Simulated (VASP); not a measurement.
Input of a VASP 6.6.1 run:

The input INCAR:

```
ALGO = Normal
EDIFF = 1E-7
ENCUT = 520
GGA = PS
ISIF = 2
ISMEAR = 0
LASPH = T
LCHARG = F
LREAL = F
LWAVE = F
NBANDS = 58
NELM = 80
PREC = Accurate
SIGMA = 0.15
```

The input KPOINTS:

```
k-points
0
Gamma
  8 8 8
```

The input POSCAR:

```
W3O
1.0
    4.8313496660      0.0000000000      0.0000000000
    0.0000000000      4.8313496660      0.0000000000
    0.0000000000      0.0000000000      4.8313496660
W O
6 2
Direct
    0.4997589437      0.7500000000      0.0000000000
    0.0002410563      0.4997589437      0.7500000000
    0.2500000000      0.0002410563      0.5000000000
    0.4997589437      0.2500000000      0.0000000000
    0.0002410563      0.4997589437      0.2500000000
    0.7500000000      0.0002410563      0.5000000000
    0.4904867286      0.4904867286      0.5000000000
    0.0095132714      0.0095132714      0.0000000000
```

Potentials or basis: VASP PAW PBE potentials, release 64 (W_sv, O).

The run is started by

```bash
$ cat potpaw_PBE.64/W_sv/POTCAR potpaw_PBE.64/O/POTCAR > POTCAR
$ mpirun -np 1 vasp_std > vasp.out
```

(1) Predict the largest force.

(2) What does it give for the band gap on the k mesh?

## Answers

(1) 0.326 eV/Å.

(2) zero (bands 48 and 49 overlap by 0.93 eV).

Caveat: the cell differs from its parent crystal (atoms displaced along a vibrational mode); the PAW data sets were made with another functional, which shifts forces and pressure a little; spin-orbit coupling is left out, which moves the levels of the heavy elements.

The PBEsol single point behind this (8 atoms in its input) took 16 min (wall time) on one MPI rank of Intel Xeon 8259CL. The host was shared with other jobs, which can slow a run.
